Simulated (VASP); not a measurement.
# TaN in VASP: single point with PBE

Aim: the single point of TaN with PBE.

Program: VASP 6.6.1. These are calculated values, not measurements. Logs are shortened: lines on timing, memory, paths and dates and some standing lists are left out, and cuts for length are marked.

### 1 The cell of the first run

The cell holds a slab with vacuum, 16 atoms: a = 3.082 Å, b = 4.358 Å, c = 27.785 Å, α = 90.00°, β = 90.00°, γ = 90.00°.

### 2 Single point, PBE

Contents of INCAR:

```
  PREC = Accurate
  ENCUT = 520
  EDIFF = 1E-6
  ISMEAR = 0
  SIGMA = 0.05
  LREAL = Auto
  LASPH = T
  NELM = 80
  ALGO = Normal
  ISIF = 2
  LWAVE = F
  LCHARG = T
  LDIPOL = T
  IDIPOL = 3
  DIPOL = 0.5 0.5 0.503
  GGA = PE
  LELF = T
  LVHAR = T
  LVACPOTAV = T
  NBANDS = 78
```

Contents of KPOINTS:

```
regular mesh
0
Gamma
  8 6 1
```

Contents of POSCAR:

```
TaN
1.0
    3.0815713500      0.0000000000      0.0000000000
    0.0000000000      4.3580000000      0.0000000000
    0.0000000000      0.0000000000     27.7854995720
Ta N
8 8
Direct
    0.5000000000      0.0000000000      0.3059149604
    0.0000000000      0.5000000000      0.3613678273
    0.5000000000      0.0000000000      0.4168206943
    0.0000000000      0.5000000000      0.4722735613
    0.5000000000      0.0000000000      0.5345421747
    0.0000000000      0.5000000000      0.5850829224
    0.5000000000      0.0000000000      0.6539783281
    0.0000000000      0.5000000000      0.6972894056
    0.5000000000      0.5000000000      0.3059149604
    0.0000000000      0.0000000000      0.3613678273
    0.5000000000      0.5000000000      0.4168206943
    0.0000000000      0.0000000000      0.4722735613
    0.5000000000      0.5000000000      0.5293802581
    0.0000000000      0.0000000000      0.5928644710
    0.5000000000      0.5000000000      0.6431485227
    0.0000000000      0.0000000000      0.7066283873
```

Potentials or basis: VASP PAW PBE potentials, release 64 (Ta_pv, N).

Command:

```console
$ cat potpaw_PBE.64/Ta_pv/POTCAR potpaw_PBE.64/N/POTCAR > POTCAR
$ mpirun -np 1 vasp_std > vasp.out
```

OUTCAR:

```text
PREC = Accurate
   ENCUT = 520
   EDIFF = 1E-6
   ISMEAR = 0
   LREAL = Auto
   LASPH = T
   NELM = 80
   ISIF = 2
   GGA = PE

 ion  position               nearest neighbor table
   1  0.500  0.000  0.306-  10 2.18  10 2.18   9 2.18   9 2.18   3 3.08   2 3.08   2 3.08   2 3.08
                             2 3.08
   2  0.000  0.500  0.361-   9 2.18   9 2.18  11 2.18  11 2.18  10 2.18  10 2.18   4 3.08   1 3.08
                             1 3.08   1 3.08   1 3.08   3 3.08   3 3.08   3 3.08   3 3.08
   3  0.500  0.000  0.417-  10 2.18  12 2.18  10 2.18  12 2.18  11 2.18  11 2.18   1 3.08   4 3.08
                             4 3.08   2 3.08   4 3.08   2 3.08   2 3.08   2 3.08   4 3.08   5 3.27
   4  0.000  0.500  0.472-  11 2.18  11 2.18  12 2.18  12 2.18  13 2.21  13 2.21   2 3.08   3 3.08
                             3 3.08   3 3.08   3 3.08   6 3.13   5 3.18   5 3.18   5 3.18   5 3.18
   5  0.500  0.000  0.535-  13 2.18  13 2.18  14 2.24  14 2.24  12 2.32  12 2.32   6 3.02   6 3.02
                             6 3.02   6 3.02   4 3.18   4 3.18   4 3.18   4 3.18   3 3.27   7 3.32
   6  0.000  0.500  0.585-  13 2.18  13 2.18  14 2.19  14 2.19  15 2.23  15 2.23   5 3.02   5 3.02
                             5 3.02   5 3.02   8 3.12   4 3.13   7 3.28   7 3.28   7 3.28   7 3.28
   7  0.500  0.000  0.654-  16 2.12  16 2.12  15 2.20  15 2.20  14 2.29  14 2.29   8 2.93   8 2.93
                             8 2.93   8 2.93   6 3.28   6 3.28   6 3.28   6 3.28   5 3.32
   8  0.000  0.500  0.697-  15 2.15  15 2.15  16 2.19  16 2.19   7 2.93   7 2.93   7 2.93   7 2.93
                             6 3.12
   9  0.500  0.500  0.306-   2 2.18   2 2.18   1 2.18   1 2.18
  10  0.000  0.000  0.361-   1 2.18   1 2.18   3 2.18   3 2.18   2 2.18   2 2.18
  11  0.500  0.500  0.417-   2 2.18   4 2.18   2 2.18   4 2.18   3 2.18   3 2.18
  12  0.000  0.000  0.472-   3 2.18   3 2.18   4 2.18   4 2.18   5 2.32   5 2.32
  13  0.500  0.500  0.529-   5 2.18   5 2.18   6 2.18   6 2.18   4 2.21   4 2.21
  14  0.000  0.000  0.593-   6 2.19   6 2.19   5 2.24   5 2.24   7 2.29   7 2.29
  15  0.500  0.500  0.643-   8 2.15   8 2.15   7 2.20   7 2.20   6 2.23   6 2.23
  16  0.000  0.000  0.707-   7 2.12   7 2.12   8 2.19   8 2.19

  LATTYP: Found a simple orthorhombic cell.
 ALAT       =     3.0815713500
 B/A-ratio  =     1.4142135635
 C/A-ratio  =     9.0166659850

  Lattice vectors:

 A1 = (   3.0815713500,   0.0000000000,   0.0000000000)
 A2 = (   0.0000000000,   4.3580000000,   0.0000000000)
 A3 = (   0.0000000000,   0.0000000000,  27.7854995720)

Analysis of symmetry for initial positions (statically):
=====================================================================
 Subroutine PRICEL returns:
 Original cell was already a primitive cell.

 Routine SETGRP: Setting up the symmetry group for a
 simple orthorhombic supercell.

 Subroutine GETGRP returns: Found  4 space group operations
 (whereof  4 operations were pure point group operations)
 out of a pool of  8 trial point group operations.

The static configuration has the point symmetry C_2v.

Analysis of symmetry for dynamics (positions and initial velocities):
=====================================================================
 Subroutine PRICEL returns:
 Original cell was already a primitive cell.

 Routine SETGRP: Setting up the symmetry group for a
 simple orthorhombic supercell.

 Subroutine GETGRP returns: Found  4 space group operations
 (whereof  4 operations were pure point group operations)
 out of a pool of  8 trial point group operations.

The dynamic configuration has the point symmetry C_2v.

 Subroutine INISYM returns: Found  4 space group operations
 (whereof  4 operations are pure point group operations),
 and found     1 'primitive' translations

----------------------------------------------------------------------------------------

                                     Primitive cell

  volume of cell :     373.1450

  direct lattice vectors                    reciprocal lattice vectors
     3.081571350  0.000000000  0.000000000     0.324509767  0.000000000  0.000000000
     0.000000000  4.358000000  0.000000000     0.000000000  0.229463056  0.000000000
     0.000000000  0.000000000 27.785499572     0.000000000  0.000000000  0.035989995

  length of vectors
     3.081571350  4.358000000 27.785499572     0.324509767  0.229463056  0.035989995

  position of ions in fractional coordinates (direct lattice)
     0.500000000  0.000000000  0.305914960
     0.000000000  0.500000000  0.361367827
     0.500000000  0.000000000  0.416820694
     0.000000000  0.500000000  0.472273561
     0.500000000  0.000000000  0.534542175
     0.000000000  0.500000000  0.585082922
[... 8 lines left out ...]
     0.500000000  0.500000000  0.643148523
     0.000000000  0.000000000  0.706628387

  ion indices of the primitive-cell ions
   primitive index   ion index
                 1           1
                 2           2
                 3           3
                 4           4
                 5           5
                 6           6
[... 8 lines left out ...]
                15          15
                16          16

----------------------------------------------------------------------------------------

 KPOINTS: regular mesh

Automatic generation of k-mesh.
 Grid dimensions read from file:
 generate k-points for:    8    6    1

 Generating k-lattice:

  Cartesian coordinates                     Fractional coordinates (reciprocal lattice)
     0.040563721  0.000000000  0.000000000     0.125000000  0.000000000  0.000000000
     0.000000000  0.038243843  0.000000000     0.000000000  0.166666667  0.000000000
     0.000000000  0.000000000  0.035989995     0.000000000  0.000000000  1.000000000

  Length of vectors
     0.040563721  0.038243843  0.035989995

  Shift w.r.t. Gamma in fractional coordinates (k-lattice)
     0.000000000  0.000000000  0.000000000

 Subroutine IBZKPT returns following result:
 ===========================================

 Found     20 irreducible k-points:

 Following reciprocal coordinates:
            Coordinates               Weight
  0.000000  0.000000  0.000000      1.000000
  0.125000  0.000000  0.000000      2.000000
  0.250000  0.000000  0.000000      2.000000
  0.375000  0.000000  0.000000      2.000000
  0.500000  0.000000  0.000000      1.000000
  0.000000  0.166667  0.000000      2.000000
[... 12 lines left out ...]
  0.375000  0.500000  0.000000      2.000000
  0.500000  0.500000  0.000000      1.000000
   k-points           NKPTS =     20   k-points in BZ     NKDIM =     20   number of bands    NBANDS=     78
   number of dos      NEDOS =    301   number of ions     NIONS =     16
   total plane-waves  NPLWV = 161280
   dimension x,y,z NGX =    24 NGY =   32 NGZ =  210
   dimension x,y,z NGXF=    48 NGYF=   64 NGZF=  420
   ions per type =               8   8
   NGX,Y,Z   is equivalent  to a cutoff of  12.95, 12.21, 12.56 a.u.
   NGXF,Y,Z  is equivalent  to a cutoff of  25.90, 24.41, 25.13 a.u.
 SYSTEM =  unknown system
   PREC   = accura    normal or accurate (medium, high low for compatibility)
   ISTART =      0    job   : 0-new  1-cont  2-samecut
   ICHARG =      2    charge: 1-file 2-atom 10-const
   ISPIN  =      1    spin polarized calculation?
   LNONCOLLINEAR =      F non collinear calculations
   LSORBIT =      F    spin-orbit coupling
   LASPH  =      T    aspherical Exc in radial PAW
   ENCUT  =  520.0 eV  38.22 Ry    6.18 a.u.   5.73  8.10 51.66*2*pi/ulx,y,z
   NELM   =     80;   NELMIN=  2; NELMDL= -5     # of ELM steps
   EDIFF  = 0.1E-05   stopping-criterion for ELM
   LREAL  =      T    real-space projection
   EDIFFG = 0.1E-04   stopping-criterion for IOM
   NSW    =      0    number of steps for IOM
   IBRION =     -1    ionic relax: 0-MD 1-quasi-New 2-CG
   NFREE  =      0    steps in history (QN), initial steepest desc. (CG)
   ISIF   =      2    stress and relaxation
   ISYM   =      2    0-nonsym 1-usesym 2-fastsym
   POTIM  = 0.5000    time-step for ionic-motion
   TEBEG  =    0.0;   TEEND  =   0.0 temperature during run
   PSTRESS=    0.0 pullay stress
   NELECT =     128.0000    total number of electrons
   NUPDOWN=      -1.0000    fix difference up-down
   EMIN   =  10.00;   EMAX   =-10.00  energy-range for DOS
   EFERMI =   0.00;   METHOD = LEGACY
   ISMEAR =     0;   SIGMA  =   0.05  broadening in eV -4-tet -1-fermi 0-gaus
   EFERMI_NEDOS =   21; number of points for ismear=-14 and -15
   IALGO  =     38    algorithm
   IMIX   =      4    mixing-type and parameters
     AMIX     =   0.40;   BMIX     =  1.00
     AMIX_MAG =   1.60;   BMIX_MAG =  1.00
  volume/ion in A,a.u.               =      23.32       157.38
  Fermi-wavevector in a.u.,A,eV,Ry     =   1.146003  2.165631 17.868830  1.313322
  Thomas-Fermi vector in A             =   2.282689
   LORBIT       =      0    0 simple, 1 ext, 2 COOP (PROOUT), +10 PAW based schemes
   GGA     = PE    functional components
   LHFCALC =     F    Hartree Fock is set to
   AEXX    =    0.0000 exact exchange contribution
   IVDW    =     0    specifies the selected vdW correction
   LEPSILON=     F    determine dielectric tensor
   LRPA    =     F    only Hartree local field effects (RPA)
 non-spin polarized calculation
 Gauss-broadening in eV      SIGMA  =   0.05
  energy-cutoff  :      520.00
  volume of cell :      373.15
 maximum number of plane-waves:     10100
 NGX is ok and might be reduce to    24

 dipolmoment           0.000000      0.000000      0.000749 electrons x Angstroem

 number of electron     128.0000042 magnetization

 dipolmoment           0.000000      0.000000     -0.008686 electrons x Angstroem

 Free energy of the ion-electron system (eV)
  ---------------------------------------------------
  ext. energy  EPLUGINS =         0.00000000
  ---------------------------------------------------
  free energy    TOTEN  =      -171.09105068 eV

  energy without entropy =     -171.07917738  energy(sigma->0) =     -171.08511403

 E-fermi :   1.8787     XC(G=0):  -6.9611

 val. band max:        1.8632879602   @ k =   0.1250   0.0000   0.0000
 cond. band min:       1.8798500351   @ k =   0.2500   0.1667   0.0000
 fundamental gap:      0.0165620749
 Fermi energy:         1.8787345197

 k-point     1 :       0.0000    0.0000    0.0000
  band No.  band energies     occupation
      1     -34.5785      2.00000
      2     -34.4856      2.00000
      3     -34.4133      2.00000
      4     -34.3996      2.00000
      5     -34.2927      2.00000
      6     -34.2151      2.00000
[... 68 lines left out ...]
     75       3.1234      0.00000
     76       3.1790      0.00000

 k-point     2 :       0.1250    0.0000    0.0000
  band No.  band energies     occupation
      1     -34.5489      2.00000
      2     -34.4791      2.00000
      3     -34.4169      2.00000
      4     -34.3742      2.00000
      5     -34.3033      2.00000
      6     -34.2315      2.00000
[... 68 lines left out ...]
     75       3.3503      0.00000
     76       3.4049      0.00000

 k-point     3 :       0.2500    0.0000    0.0000
  band No.  band energies     occupation
      1     -34.5032      2.00000
      2     -34.4681      2.00000
      3     -34.4635      2.00000
      4     -34.3794      2.00000
      5     -34.3302      2.00000
      6     -34.3057      2.00000
[... 1332 lines left out ...]
     75       3.8701      0.00000
     76       3.8888      0.00000

 k-point    20 :       0.5000    0.5000    0.0000
  band No.  band energies     occupation
      1     -34.7735      2.00000
      2     -34.7154      2.00000
      3     -34.5975      2.00000
      4     -34.4699      2.00000
      5     -34.3807      2.00000
      6     -34.3492      2.00000
[... 68 lines left out ...]
     75       3.9385      0.00000
     76       4.1181      0.00000
 [bands above 76 left out]

------------------------ aborting loop because EDIFF is reached ----------------------------------------

  FORCE on cell =-STRESS in cart. coord.  units (eV):
  Direction    XX          YY          ZZ          XY          YZ          ZX
  --------------------------------------------------------------------------------------
  -------------------------------------------------------------------------------------
  Total        6.2363047     -9.1631270      2.4032925      0.0000000      0.0000000      0.0000000
  in kB       26.7768968    -39.3438293     10.3190462      0.0000000      0.0000000      0.0000000
  external PRESSURE =      -0.7492954 kB  Pullay stress =       0.0000000 kB

 VOLUME and BASIS-vectors are now :
 -----------------------------------------------------------------------------
  energy-cutoff  :      520.00
  volume of cell :      373.15
      direct lattice vectors                 reciprocal lattice vectors
     3.081571350  0.000000000  0.000000000     0.324509767  0.000000000  0.000000000
     0.000000000  4.358000000  0.000000000     0.000000000  0.229463056  0.000000000
     0.000000000  0.000000000 27.785499572     0.000000000  0.000000000  0.035989995

 POSITION                                       TOTAL-FORCE (eV/Angst)
 -----------------------------------------------------------------------------------
      1.54079      0.00000      8.50000         0.000000      0.000000      1.343685
      0.00000      2.17900     10.04079         0.000000      0.000000     -1.541987
      1.54079      0.00000     11.58157         0.000000      0.000000      0.240202
      0.00000      2.17900     13.12236         0.000000      0.000000     -0.121826
      1.54079      0.00000     14.85252         0.000000      0.000000      0.005319
      0.00000      2.17900     16.25682         0.000000      0.000000     -0.020474
[... 8 lines left out ...]
      1.54079      2.17900     17.87020         0.000000      0.000000      0.012022
      0.00000      0.00000     19.63402         0.000000      0.000000      0.042352
 -----------------------------------------------------------------------------------
    total drift:                                0.000000      0.000000     -0.004495

  FREE ENERGIE OF THE ION-ELECTRON SYSTEM (eV)
  ---------------------------------------------------
  free  energy   TOTEN  =      -171.0910506771 eV

  energy  without entropy=     -171.0791773776  energy(sigma->0) =     -171.08511403

 vacuum level on the upper side and lower side of the slab         6.175         6.296
```

It took 36 min on 1 thread of Intel Xeon Platinum 8259CL at 2.50GHz (Skylake/Cascade Lake), shared host; peak memory 0.61 GiB.

Results:

- Free energy: -171.0911 eV
- Largest force: 1.542 eV/Å
- Band gap on the k mesh: zero (bands 64 and 65 overlap by 1.52 eV)

Forces on the atoms (eV/Å):
```
Ta   0.000  0.000  1.344
Ta   0.000  0.000 -1.542
Ta   0.000  0.000  0.240
Ta   0.000  0.000 -0.122
Ta   0.000  0.000  0.005
Ta   0.000  0.000 -0.020
Ta   0.000  0.000 -0.001
Ta   0.000  0.000  0.035
N    0.000  0.000 -0.421
N    0.000  0.000 -0.802
N    0.000  0.000  0.333
N    0.000  0.000  0.900
N    0.000  0.000 -0.002
N    0.000  0.000 -0.001
N    0.000  0.000  0.012
N    0.000  0.000  0.042
```

Caveat: spin-orbit coupling is left out, which moves the levels of the heavy elements.
